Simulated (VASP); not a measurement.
A run of VASP 6.6.1 is set up as follows.

Contents of POSCAR:

```
GaCuSe2
1.0
   -2.8041296844      2.8041296844      5.5492792916
    2.8041296844     -2.8041296844      5.5492792916
    2.8041296844      2.8041296844     -5.5492792916
Ga Cu Se
2 2 4
Direct
    0.5000000000      0.5000000000      0.0000000000
    0.2500000000      0.7500000000      0.5000000000
    0.0000000000      0.0000000000      0.0000000000
    0.7500000000      0.2500000000      0.5000000000
    0.3750000000      0.3713580581      0.4963580581
    0.6286419419      0.1250000000      1.0036419419
    0.8750000000      0.8786419419      0.5036419419
    0.1213580581      0.6250000000     -0.0036419419
```

INCAR.step1

```
SYSTEM = GaCuSe2
PREC = Accurate ; ENCUT = 520
ISMEAR = 0 ; SIGMA = 0.01
LREAL = .False. ; LASPH = .True.
NELM = 80 ; NBANDS = 46
GGA = PE ; ALGO = Normal
EDIFF = 1E-4 ; LWAVE = .True.
LCHARG = .False.
```

The input INCAR.step2:

```
SYSTEM = GaCuSe2
PREC = Accurate ; ENCUT = 520
EDIFF = 1E-7 ; ISMEAR = 0
SIGMA = 0.01 ; LREAL = .False.
LASPH = .True. ; NELM = 80
ALGO = Normal ; ISIF = 2
LWAVE = .False. ; LCHARG = .True.
METAGGA = R2SCAN ; LMIXTAU = .True.
LELF = .True. ; LVHAR = .True.
NBANDS = 46 ; ISTART = 1
```

KPOINTS

```
Automatic mesh
0
Gamma
  6 6 6
  0 0 0
```

Potentials or basis: VASP PAW PBE potentials, release 64 (Ga_d, Cu, Se).

Run with:

```console
$ cat potpaw_PBE.64/Ga_d/POTCAR potpaw_PBE.64/Cu/POTCAR potpaw_PBE.64/Se/POTCAR > POTCAR
$ cp INCAR.step1 INCAR
$ mpirun -np 1 vasp_std > vasp.out
$ cp INCAR.step2 INCAR
$ mpirun -np 1 vasp_std > vasp.out
```

Task: Predict the pressure.

Result: 0.1 GPa.

Task: Predict the band gap on the k mesh.

Result: 0.56 eV.

Caveat: semilocal functionals underestimate gaps, and a narrow one can read as zero; the PAW data sets were made with another functional, which shifts forces and pressure a little.

**Measured values to compare with.**

“Growth and anisotropy of transport properties of CuGaSe2 single crystals”, 2018, pmc:6251020 reports, for a bulk crystal of GaCuSe2: band gap 1.7 eV.

Measured gap of GaCuSe2: 1.7 eV (“Growth and anisotropy of transport properties of CuGaSe2 single crystals”, 2018, pmc:6251020). This calculation gives 0.56 eV (-1.14 eV). So large a miss can be the level of theory's own, or it may mean another phase, state or a wrong row. 2 values of this kind are on record in papers (1.7 to 1.72 eV); this one was drawn at random among those near their median. Spin-orbit coupling on Ga, Se is left out. The value is that of r2SCAN, without temperature or zero-point motion.

Time and hardware: the r2SCAN single point behind this (8 atoms in its input) took 17 min of wall time on one MPI rank of AMD EPYC 9R45 (Zen 5). The host was shared with other jobs.
